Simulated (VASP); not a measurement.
# AgBr (Fm-3m) in VASP: a series of runs

Aim: see how the results for AgBr move with the level of theory and the settings. Levels: RPBE+D4, revPBE+D3(BJ). Tasks: relaxation of cell and atoms.

All numbers are computed with VASP 6.6.1; they aren't measurements. Logs are shortened: lines on timing, memory, paths and dates and some standing lists are left out, and cuts for length are marked.

## Step 1: The cell of the first run

Symmetry: Fm-3m, No. 225, cubic system. The conventional cell has a = 5.740 Å, b = 5.740 Å, c = 5.740 Å, α = 90.00°, β = 90.00°, γ = 90.00°. Ag (site symmetry m-3m) has 6 Br at 2.87 Å within 3.8 Å. Within 3.8 Å of Br (site symmetry m-3m) lie 6 Ag at 2.87 Å.

## Step 2: Relaxation of cell and atoms, RPBE+D4

The input, INCAR:

```
SYSTEM = AgBr
ALGO = Normal
EDIFF = 1E-7
EDIFFG = -0.02
ENCUT = 500
GGA = RP
GGA_COMPAT = .FALSE.
IBRION = 2
ISIF = 3
ISMEAR = -1
IVDW = 13
LASPH = .TRUE.
LCHARG = .FALSE.
LREAL = .FALSE.
LWAVE = .FALSE.
NELM = 120
NELMIN = 4
NSW = 80
PREC = Accurate
SIGMA = 0.05
```

The input, KPOINTS:

```
k-points
0
G
  8 8 8
  0 0 0
```

The input, POSCAR:

```
AgBr
1.0
    0.0000000000      2.8701500000      2.8701500000
    2.8701500000      0.0000000000      2.8701500000
    2.8701500000      2.8701500000      0.0000000000
Ag Br
1 1
Direct
    0.0000000000      0.0000000000      0.0000000000
    0.5000000000      0.5000000000      0.5000000000
```

Potentials or basis: VASP PAW PBE potentials, release 64 (Ag, Br).

Run with:

```bash
cat potpaw_PBE.64/Ag/POTCAR potpaw_PBE.64/Br/POTCAR > POTCAR
mpirun -np 1 vasp_std > vasp.out
```

OUTCAR:

```text
SYSTEM = AgBr
   EDIFF = 1E-7
   EDIFFG = -0.02
   ENCUT = 500
   GGA = RP
   IBRION = 2
   ISIF = 3
   ISMEAR = -1
   IVDW = 13
   LASPH = .TRUE.
   LREAL = .FALSE.
   NELM = 120
   NELMIN = 4
   NSW = 80
   PREC = Accurate

 ion  position               nearest neighbor table
   1  0.000  0.000  0.000-   2 2.87   2 2.87   2 2.87   2 2.87   2 2.87   2 2.87
   2  0.500  0.500  0.500-   1 2.87   1 2.87   1 2.87   1 2.87   1 2.87   1 2.87

  LATTYP: Found a face centered cubic cell.
 ALAT       =     5.7403000000

  Lattice vectors:

 A1 = (   0.0000000000,   2.8701500000,   2.8701500000)
 A2 = (   2.8701500000,   0.0000000000,   2.8701500000)
 A3 = (   2.8701500000,   2.8701500000,   0.0000000000)

Analysis of symmetry for initial positions (statically):
=====================================================================
 Subroutine PRICEL returns:
 Original cell was already a primitive cell.

 Routine SETGRP: Setting up the symmetry group for a
 face centered cubic supercell.

 Subroutine GETGRP returns: Found 48 space group operations
 (whereof 48 operations were pure point group operations)
 out of a pool of 48 trial point group operations.

The static configuration has the point symmetry O_h .

Analysis of symmetry for dynamics (positions and initial velocities):
=====================================================================
 Subroutine PRICEL returns:
 Original cell was already a primitive cell.

 Routine SETGRP: Setting up the symmetry group for a
 face centered cubic supercell.

 Subroutine GETGRP returns: Found 48 space group operations
 (whereof 48 operations were pure point group operations)
 out of a pool of 48 trial point group operations.

The dynamic configuration has the point symmetry O_h .

 Subroutine INISYM returns: Found 48 space group operations
 (whereof 48 operations are pure point group operations),
 and found     1 'primitive' translations

----------------------------------------------------------------------------------------

                                     Primitive cell

  volume of cell :      47.2872

  direct lattice vectors                    reciprocal lattice vectors
     0.000000000  2.870150000  2.870150000    -0.174206923  0.174206923  0.174206923
     2.870150000  0.000000000  2.870150000     0.174206923 -0.174206923  0.174206923
     2.870150000  2.870150000  0.000000000     0.174206923  0.174206923 -0.174206923

  length of vectors
     4.059005056  4.059005056  4.059005056     0.301735242  0.301735242  0.301735242

  position of ions in fractional coordinates (direct lattice)
     0.000000000  0.000000000  0.000000000
     0.500000000  0.500000000  0.500000000

  ion indices of the primitive-cell ions
   primitive index   ion index
                 1           1
                 2           2

----------------------------------------------------------------------------------------

 KPOINTS: k-points

Automatic generation of k-mesh.
 Grid dimensions read from file:
 generate k-points for:    8    8    8

 Generating k-lattice:

  Cartesian coordinates                     Fractional coordinates (reciprocal lattice)
    -0.021775865  0.021775865  0.021775865     0.125000000  0.000000000  0.000000000
     0.021775865 -0.021775865  0.021775865     0.000000000  0.125000000  0.000000000
     0.021775865  0.021775865 -0.021775865     0.000000000  0.000000000  0.125000000

  Length of vectors
     0.037716905  0.037716905  0.037716905

  Shift w.r.t. Gamma in fractional coordinates (k-lattice)
     0.000000000  0.000000000  0.000000000

 Subroutine IBZKPT returns following result:
 ===========================================

 Found     29 irreducible k-points:

 Following reciprocal coordinates:
            Coordinates               Weight
  0.000000  0.000000  0.000000      1.000000
  0.125000  0.000000  0.000000      8.000000
  0.250000  0.000000  0.000000      8.000000
  0.375000  0.000000  0.000000      8.000000
  0.500000  0.000000  0.000000      4.000000
  0.125000  0.125000  0.000000      6.000000
[... 16 lines left out ...]
  0.500000  0.250000  0.125000     48.000000
 -0.375000  0.250000  0.125000     24.000000
 [... further k-points ...]
   k-points           NKPTS =     29   k-points in BZ     NKDIM =     29   number of bands    NBANDS=     13
   number of dos      NEDOS =    301   number of ions     NIONS =      2
   total plane-waves  NPLWV =  27000
   dimension x,y,z NGX =    30 NGY =   30 NGZ =   30
   dimension x,y,z NGXF=    60 NGYF=   60 NGZF=   60
   ions per type =               1   1
   NGX,Y,Z   is equivalent  to a cutoff of  12.29, 12.29, 12.29 a.u.
   NGXF,Y,Z  is equivalent  to a cutoff of  24.57, 24.57, 24.57 a.u.
 SYSTEM =  AgBr
   PREC   = accura    normal or accurate (medium, high low for compatibility)
   ISTART =      0    job   : 0-new  1-cont  2-samecut
   ICHARG =      2    charge: 1-file 2-atom 10-const
   ISPIN  =      1    spin polarized calculation?
   LNONCOLLINEAR =      F non collinear calculations
   LSORBIT =      F    spin-orbit coupling
   LASPH  =      T    aspherical Exc in radial PAW
   ENCUT  =  500.0 eV  36.75 Ry    6.06 a.u.   7.40  7.40  7.40*2*pi/ulx,y,z
   NELM   =    120;   NELMIN=  4; NELMDL= -5     # of ELM steps
   EDIFF  = 0.1E-06   stopping-criterion for ELM
   LREAL  =      F    real-space projection
   EDIFFG = -.2E-01   stopping-criterion for IOM
   NSW    =     80    number of steps for IOM
   IBRION =      2    ionic relax: 0-MD 1-quasi-New 2-CG
   NFREE  =      1    steps in history (QN), initial steepest desc. (CG)
   ISIF   =      3    stress and relaxation
   ISYM   =      2    0-nonsym 1-usesym 2-fastsym
   POTIM  = 0.5000    time-step for ionic-motion
   TEBEG  =    0.0;   TEEND  =   0.0 temperature during run
   PSTRESS=    0.0 pullay stress
   NELECT =      18.0000    total number of electrons
   NUPDOWN=      -1.0000    fix difference up-down
   EMIN   =  10.00;   EMAX   =-10.00  energy-range for DOS
   EFERMI =   0.00;   METHOD = LEGACY
   ISMEAR =    -1;   SIGMA  =   0.05  broadening in eV -4-tet -1-fermi 0-gaus
   EFERMI_NEDOS =   21; number of points for ismear=-14 and -15
   IALGO  =     38    algorithm
   IMIX   =      4    mixing-type and parameters
     AMIX     =   0.40;   BMIX     =  1.00
     AMIX_MAG =   1.60;   BMIX_MAG =  1.00
  volume/ion in A,a.u.               =      23.64       159.55
  Fermi-wavevector in a.u.,A,eV,Ry     =   1.186454  2.242074 19.152570  1.407674
  Thomas-Fermi vector in A             =   2.322627
   LORBIT       =      0    0 simple, 1 ext, 2 COOP (PROOUT), +10 PAW based schemes
   GGA     = RP    functional components
   LHFCALC =     F    Hartree Fock is set to
   AEXX    =    0.0000 exact exchange contribution
   IVDW    =    13    specifies the selected vdW correction
   LEPSILON=     F    determine dielectric tensor
   LRPA    =     F    only Hartree local field effects (RPA)
 conjugate gradient relaxation of ions
 non-spin polarized calculation
  energy-cutoff  :      500.00
  volume of cell :       47.29
 maximum number of plane-waves:      1243
 NGX is ok and might be reduce to    30
   NGX = 15   NGY = 15   NGZ = 15

--------------------------------------- Ionic step        1  -------------------------------------------

 number of electron      18.0000002 magnetization

 Free energy of the ion-electron system (eV)
  ---------------------------------------------------
  ext. energy  EPLUGINS =         0.00000000
  ---------------------------------------------------
  free energy    TOTEN  =        -4.22217641 eV

  energy without entropy =       -4.22217262  energy(sigma->0) =       -4.22217451

------------------------ aborting loop because EDIFF is reached ----------------------------------------

  DFT-D4 for vdW energy calculation

  Edisp (eV):   -1.48508

  FORCE on cell =-STRESS in cart. coord.  units (eV):
  Direction    XX          YY          ZZ          XY          YZ          ZX
  --------------------------------------------------------------------------------------
  -------------------------------------------------------------------------------------
  Total      -0.08455    -0.08455    -0.08455     0.00000    -0.00000     0.00000
  in kB      -2.86473    -2.86473    -2.86473     0.00000    -0.00000     0.00000
  external pressure =       -2.86 kB  Pullay stress =        0.00 kB

 VOLUME and BASIS-vectors are now :
 -----------------------------------------------------------------------------
  energy-cutoff  :      500.00
  volume of cell :       47.29
      direct lattice vectors                 reciprocal lattice vectors
     0.000000000  2.870150000  2.870150000    -0.174206923  0.174206923  0.174206923
     2.870150000  0.000000000  2.870150000     0.174206923 -0.174206923  0.174206923
     2.870150000  2.870150000  0.000000000     0.174206923  0.174206923 -0.174206923

 POSITION                                       TOTAL-FORCE (eV/Angst)
 -----------------------------------------------------------------------------------
      0.00000      0.00000      0.00000         0.000000      0.000000     -0.000000
      2.87015      2.87015      2.87015         0.000000     -0.000000      0.000000
 -----------------------------------------------------------------------------------
    total drift:                               -0.000000      0.000000      0.000000

  FREE ENERGIE OF THE ION-ELECTRON SYSTEM (eV)
  ---------------------------------------------------
  free  energy   TOTEN  =        -5.7072519998 eV

  energy  without entropy=       -5.7072482059  energy(sigma->0) =       -5.70725010

--------------------------------------- Ionic step        2  -------------------------------------------

 number of electron      18.0000001 magnetization

 Free energy of the ion-electron system (eV)
  ---------------------------------------------------
  ext. energy  EPLUGINS =         0.00000000
  ---------------------------------------------------
  free energy    TOTEN  =        -4.21274244 eV

  energy without entropy =       -4.21273860  energy(sigma->0) =       -4.21274052

 E-fermi :   4.3093     XC(G=0):  -9.6873

 val. band max:        3.8171436009   @ k =   0.5000   0.0000   0.0000
 cond. band min:       4.6543415840   @ k =   0.0000   0.0000   0.0000
 fundamental gap:      0.8371979831
 Fermi energy:         4.3093237791

 k-point     1 :       0.0000    0.0000    0.0000
  band No.  band energies     occupation
      1     -11.2729      2.00000
      2       1.0205      2.00000
      3       1.0205      2.00000
      4       1.0212      2.00000
      5       1.0212      2.00000
      6       1.0212      2.00000
      7       1.8558      2.00000
      8       1.8558      2.00000
      9       1.8558      2.00000
     10       4.6543      0.00201
     11      13.7845      0.00000
     12      13.7845      0.00000
     13      13.7845      0.00000

 k-point     2 :       0.1250    0.0000    0.0000
  band No.  band energies     occupation
      1     -11.2116      2.00000
      2       0.6100      2.00000
      3       0.6100      2.00000
      4       0.6627      2.00000
      5       1.0640      2.00000
      6       1.0640      2.00000
      7       1.5376      2.00000
      8       2.3365      2.00000
      9       2.3365      2.00000
     10       5.4810      0.00000
     11      12.4948      0.00000
     12      13.4428      0.00000
     13      13.4428      0.00000
[... 321 lines left out ...]
 k-point    23 :       0.5000    0.2500    0.1250
  band No.  band energies     occupation
      1     -10.8407      2.00000
      2      -0.9623      2.00000
      3      -0.2580      2.00000
      4       0.0222      2.00000
      5       1.2139      2.00000
      6       1.3330      2.00000
      7       1.6519      2.00000
      8       2.3119      2.00000
      9       3.3452      2.00000
     10       8.1875      0.00000
     11       9.5250      0.00000
     12      11.4709      0.00000
     13      12.0362      0.00000

 k-point    24 :      -0.3750    0.2500    0.1250
  band No.  band energies     occupation
      1     -10.7895      2.00000
      2      -1.0283      2.00000
      3      -0.2857      2.00000
      4      -0.2591      2.00000
      5       1.2799      2.00000
      6       1.3345      2.00000
      7       1.6195      2.00000
      8       2.6253      2.00000
      9       3.2082      2.00000
     10       8.4150      0.00000
     11       9.1943      0.00000
     12      11.7458      0.00000
     13      11.8647      0.00000

 [... further k-points ...]

------------------------ aborting loop because EDIFF is reached ----------------------------------------

  DFT-D4 for vdW energy calculation

  Edisp (eV):   -1.49479

  FORCE on cell =-STRESS in cart. coord.  units (eV):
  Direction    XX          YY          ZZ          XY          YZ          ZX
  --------------------------------------------------------------------------------------
  -------------------------------------------------------------------------------------
  Total      -0.00438    -0.00438    -0.00438     0.00000     0.00000     0.00000
  in kB      -0.14930    -0.14930    -0.14930     0.00000     0.00000     0.00000
  external pressure =       -0.15 kB  Pullay stress =        0.00 kB

 VOLUME and BASIS-vectors are now :
 -----------------------------------------------------------------------------
  energy-cutoff  :      500.00
  volume of cell :       47.00
      direct lattice vectors                 reciprocal lattice vectors
     0.000000000  2.864296398  2.864296398    -0.174562940  0.174562940  0.174562940
     2.864296398  0.000000000  2.864296398     0.174562940 -0.174562940  0.174562940
     2.864296398  2.864296398  0.000000000     0.174562940  0.174562940 -0.174562940

 POSITION                                       TOTAL-FORCE (eV/Angst)
 -----------------------------------------------------------------------------------
      2.86430      0.00000      2.86430        -0.000000      0.000000     -0.000000
      2.86430      2.86430      2.86430         0.000000     -0.000000      0.000000
 -----------------------------------------------------------------------------------
    total drift:                                0.000000      0.000000      0.000000

  FREE ENERGIE OF THE ION-ELECTRON SYSTEM (eV)
  ---------------------------------------------------
  free  energy   TOTEN  =        -5.7075313646 eV

  energy  without entropy=       -5.7075275268  energy(sigma->0) =       -5.70752945

 reached required accuracy - stopping structural energy minimisation
```

Run time: 28 s. Hardware: 1 thread of Intel Xeon Platinum 8375C at 2.90GHz (Ice Lake), shared host; peak memory 0.18 GiB.

Results:

- Free energy: -5.7075 eV
- Relaxed volume: 23.50 Å³/atom
- Relaxed cell: a = 4.051 Å, b = 4.051 Å, c = 4.051 Å, α = 60.00°, β = 60.00°, γ = 60.00°
- Space group after relaxing (to 0.1 Å): Fm-3m (No. 225)
- Energy gained by relaxing: 0.1 meV/atom
- Ionic steps: 2
- Pressure after relaxing: 0.0 GPa
- Band gap on the k mesh: 0.84 eV (least direct gap 2.80 eV)
- Dispersion energy per atom: -0.747 eV

The path:
```
step  energy change (eV)  largest force (eV/Å)  pressure (GPa)  volume (Å³)
   1              0.0000                0.0000           -0.29        47.29
   2             -0.0003                0.0000           -0.01        47.00
```

Final structure:
```yaml
crystal:
  lattice:
    - [0.00000, 2.86430, 2.86430]
    - [2.86430, 0.00000, 2.86430]
    - [2.86430, 2.86430, 0.00000]
  atoms:
    - { symbol: Ag, position: [0.00000, 0.00000, 0.00000] }
    - { symbol: Br, position: [0.50000, 0.50000, 0.50000] }
```

Caveat: the PAW data sets were made with another functional, which shifts forces and pressure a little.

(Part 1 of 2 ends here.)
